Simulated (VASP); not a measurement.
# AlN in VASP: notebook, part 2 of 2

VASP 6.6.1. Earlier steps stand in the parts before.

**4. Single point, PBE+D3(BJ)**

The input, INCAR:

```
PREC = Accurate
ENCUT = 520
EDIFF = 1E-6
ISMEAR = 0
SIGMA = 0.02
LREAL = F
LASPH = T
NELM = 120
ALGO = Normal
ISIF = 2
LWAVE = F
LCHARG = F
LDIPOL = T
IDIPOL = 3
DIPOL = 0.5 0.5 0.500
GGA = PE
IVDW = 12
NBANDS = 11
GGA_COMPAT = F
NELMDL = -8
```

The input, KPOINTS:

```
Automatic mesh
0
Gamma
  9 9 1
```

The input, POSCAR:

```
AlN
1.0
    3.0770000000      0.0000000000      0.0000000000
   -1.5385000000      2.6647601674      0.0000000000
    0.0000000000      0.0000000000     28.0000000000
Al N
1 1
Direct
    0.3333333333      0.6666666667      0.5127500000
    0.6666666667      0.3333333333      0.4872500000
```

Potentials or basis: VASP PAW PBE potentials, release 64 (Al, N).

Launch:

```sh
> cat potpaw_PBE.64/Al/POTCAR potpaw_PBE.64/N/POTCAR > POTCAR
> mpirun -np 1 vasp_std > vasp.out
```

OUTCAR:

```text
PREC = Accurate
   ENCUT = 520
   EDIFF = 1E-6
   ISMEAR = 0
   LREAL = F
   LASPH = T
   NELM = 120
   ISIF = 2
   GGA = PE
   IVDW = 12
   NELMDL = -8
 IVDW          = 12

 ion  position               nearest neighbor table
   1  0.333  0.667  0.513-   2 1.91   2 1.91   2 1.91
   2  0.667  0.333  0.487-   1 1.91   1 1.91   1 1.91

  LATTYP: Found a hexagonal cell.
 ALAT       =     3.0770000000
 C/A-ratio  =     9.0997725057

  Lattice vectors:

 A1 = (   3.0770000000,   0.0000000000,   0.0000000000)
[... 345 lines left out ...]

 Edisp (eV)   -0.18814

 E8    (eV) :    -0.0774

  FORCE on cell =-STRESS in cart. coord.  units (eV):
  Direction    XX          YY          ZZ          XY          YZ          ZX
  --------------------------------------------------------------------------------------
  -------------------------------------------------------------------------------------
  Total      -0.65850    -0.65850    -3.07110     0.00000     0.00000     0.00000
  in kB      -4.59542    -4.59542   -21.43189     0.00000     0.00000     0.00000
  external pressure =      -10.21 kB  Pullay stress =        0.00 kB

 VOLUME and BASIS-vectors are now :
 -----------------------------------------------------------------------------
  energy-cutoff  :      520.00
  volume of cell :      229.59
      direct lattice vectors                 reciprocal lattice vectors
     3.077000000  0.000000000  0.000000000     0.324991875  0.187634147  0.000000000
    -1.538500000  2.664760167  0.000000000     0.000000000  0.375268293  0.000000000
     0.000000000  0.000000000 28.000000000     0.000000000  0.000000000  0.035714286

 POSITION                                       TOTAL-FORCE (eV/Angst)
 -----------------------------------------------------------------------------------
     -0.00000      1.77651     14.35700        -0.000000      0.000000     -4.301925
      1.53850      0.88825     13.64300         0.000000     -0.000000      4.301925
 -----------------------------------------------------------------------------------
    total drift:                               -0.000000      0.000000     -0.000040

  FREE ENERGIE OF THE ION-ELECTRON SYSTEM (eV)
  ---------------------------------------------------
  free  energy   TOTEN  =       -12.5749366128 eV

  energy  without entropy=      -12.5749366128  energy(sigma->0) =      -12.57493661

 vacuum level on the upper side and lower side of the slab        -0.912         3.014
```

OSZICAR:

```text
N       E                     dE             d eps       ncg     rms          rms(c)
DAV:   1     0.571641570555E+02    0.57164E+02   -0.24699E+03   264   0.464E+02
DAV:   2    -0.529181934710E+01   -0.62456E+02   -0.55240E+02   396   0.945E+01
DAV:   3    -0.157943673965E+02   -0.10503E+02   -0.10476E+02   323   0.534E+01
[... 19 lines left out ...]
DAV:  23    -0.123867838639E+02   -0.96662E-05   -0.47283E-07   332   0.277E-03    0.860E-04
DAV:  24    -0.123867908736E+02   -0.70097E-05   -0.17845E-07   291   0.153E-03    0.431E-04
DAV:  25    -0.123867920499E+02   -0.11763E-05   -0.40289E-08   335   0.768E-04    0.219E-04
DAV:  26    -0.123867931710E+02   -0.11211E-05   -0.18478E-08   285   0.456E-04    0.106E-04
DAV:  27    -0.123867933412E+02   -0.17021E-06   -0.15546E-09   337   0.162E-04
   1 F= -.12574937E+02 E0= -.12574937E+02  d E =-.122134E-24
```

Wall time 1.7 min (1 thread of Intel Xeon 8259CL, shared host); peak memory 0.34 GiB.

Results:

```yaml
Free_energy: -12.5749 eV
Largest_force: 4.302 eV/Å
Band_gap_on_the_k_mesh: 0.78 eV
Dispersion_energy_per_atom: -0.094 eV
```

Forces in eV/Å, atoms in the order of the input:
```
Al   0.000  0.000 -4.302
N    0.000  0.000  4.302
```

Caveat: semilocal functionals underestimate gaps, and a narrow one can read as zero.

**5. Single point, PBE+D3(BJ)**

The input, INCAR:

```
SYSTEM = AlN
PREC = Accurate ; ENCUT = 520
EDIFF = 1E-6 ; ISMEAR = 0
SIGMA = 0.02 ; LREAL = .False.
LASPH = .True. ; NELM = 120
ALGO = Normal ; ISIF = 2
LWAVE = .False. ; LCHARG = .False.
LDIPOL = .True. ; IDIPOL = 3
DIPOL = 0.5 0.5 0.500 ; GGA = PE
IVDW = 12 ; NBANDS = 11
GGA_COMPAT = .False. ; NELMDL = -8
```

The input, KPOINTS:

```
Automatic mesh
0
Gamma
  9 9 1
  0 0 0
```

The input, POSCAR:

```
AlN
1.0
    3.0770000000      0.0000000000      0.0000000000
   -1.5385000000      2.6647601674      0.0000000000
    0.0000000000      0.0000000000     28.0000000000
Al N
1 1
Direct
    0.3333333333      0.6666666667      0.5178571429
    0.6666666667      0.3333333333      0.4821428571
```

Launch:

```sh
> cat potpaw_PBE.64/Al/POTCAR potpaw_PBE.64/N/POTCAR > POTCAR
> mpirun -np 1 vasp_std > vasp.out
```

Run time: 1.8 min. Hardware: 1 thread of Intel Xeon 8259CL, shared host; peak memory 0.34 GiB.

The run converged. Its results:

* Free energy: -11.0972 eV
* Largest force: 5.497 eV/Å
* Band gap on the k mesh: zero (bands 4 and 5 overlap by 0.12 eV)
* Dispersion energy per atom: -0.093 eV

Forces in eV/Å, atoms in the order of the input:
```
Al   0.000  0.000 -5.497
N    0.000  0.000  5.497
```

Levels at points of the mesh, in eV from the Fermi level:
```tsv
k point	band 1	band 2	band 3	band 4	band 5	band 6	band 7	band 8	band 9
(0.00, 0.00, 0.00)	-13.86	-4.91	-0.25	0.13	0.13	2.89	3.70	4.54	5.66
```

**6. Single point, PBE+D3(BJ)**

This run uses another cell than the first one.

The input, INCAR:

```
SYSTEM = AlN
PREC = Accurate
ENCUT = 520
EDIFF = 1E-6
ISMEAR = 0
SIGMA = 0.02
LREAL = .FALSE.
LASPH = .TRUE.
NELM = 120
ALGO = Normal
ISIF = 2
LWAVE = .FALSE.
LCHARG = .FALSE.
LDIPOL = .TRUE.
IDIPOL = 3
DIPOL = 0.5 0.5 0.500
GGA = PE
IVDW = 12
NBANDS = 11
GGA_COMPAT = .FALSE.
NELMDL = -8
```

The input, KPOINTS:

```
Automatic mesh
0
G
  9 9 1
  0 0 0
```

The input, POSCAR:

```
AlN
1.0
    3.1270000000      0.0000000000      0.0000000000
   -1.5635000000      2.7080614376      0.0000000000
    0.0000000000      0.0000000000     28.0000000000
Al N
1 1
Direct
    0.3333333333      0.6666666667      0.5051071429
    0.6666666667      0.3333333333      0.4948928571
```

Potentials or basis: VASP PAW PBE potentials, release 64 (Al, N).

Launch:

```sh
> cat potpaw_PBE.64/Al/POTCAR potpaw_PBE.64/N/POTCAR > POTCAR
> mpirun -np 1 vasp_std > vasp.out
```

Run time: 92 s. Hardware: 1 thread of Intel Xeon 8259CL, shared host; peak memory 0.34 GiB.

Results (log left out):

| Item | Value |
| --- | --- |
| Free energy | -13.8137 eV |
| Largest force | 1.670 eV/Å |
| Band gap on the k mesh | 2.35 eV (least direct gap 2.87 eV) |
| Dispersion energy per atom | -0.092 eV |

Forces on the atoms (eV/Å):
```
Al   0.000  0.000 -1.670
N    0.000  0.000  1.670
```

Levels at points of the mesh, in eV from the valence-band top:
| k point | band 1 | band 2 | band 3 | band 4 | band 5 | band 6 | band 7 | band 8 |
| --- | --- | --- | --- | --- | --- | --- | --- | --- |
| (0.00, 0.00, 0.00) | -13.60 | -2.40 | -0.52 | -0.52 | 2.35 | 4.47 | 4.91 | 5.68 |

**7. Summary**

| cell | gap on the mesh (eV) | largest force (eV/Å) |
| --- | --- | --- |
| a = 3.077, b = 3.077, c = 28.000 Å, angles 90.0, 90.0, 120.0°, 2 atoms, atomic positions A | 2.83 | 0.78 |
| a = 3.077, b = 3.077, c = 28.000 Å, angles 90.0, 90.0, 120.0°, 2 atoms, atomic positions B | 1.99 | 2.40 |
| a = 3.077, b = 3.077, c = 28.000 Å, angles 90.0, 90.0, 120.0°, 2 atoms, atomic positions C | 0.78 | 4.30 |
| a = 3.077, b = 3.077, c = 28.000 Å, angles 90.0, 90.0, 120.0°, 2 atoms, atomic positions D | none | 5.50 |
| a = 3.127, b = 3.127, c = 28.000 Å, angles 90.0, 90.0, 120.0°, 2 atoms, atomic positions E | 2.35 | 1.67 |

Alike in all rows: task single point; level PBE+D3(BJ); potentials or basis VASP PAW PBE potentials, release 64 (Al, N); no spin polarisation; k mesh 9 × 9 × 1; cutoff (eV) 520; smearing gaussian 0.02 eV.

Caveats: semilocal functionals underestimate gaps, and a narrow one can read as zero (at least some runs).

Total energies depend on the potentials used, so only differences within one code and one set of settings carry meaning.
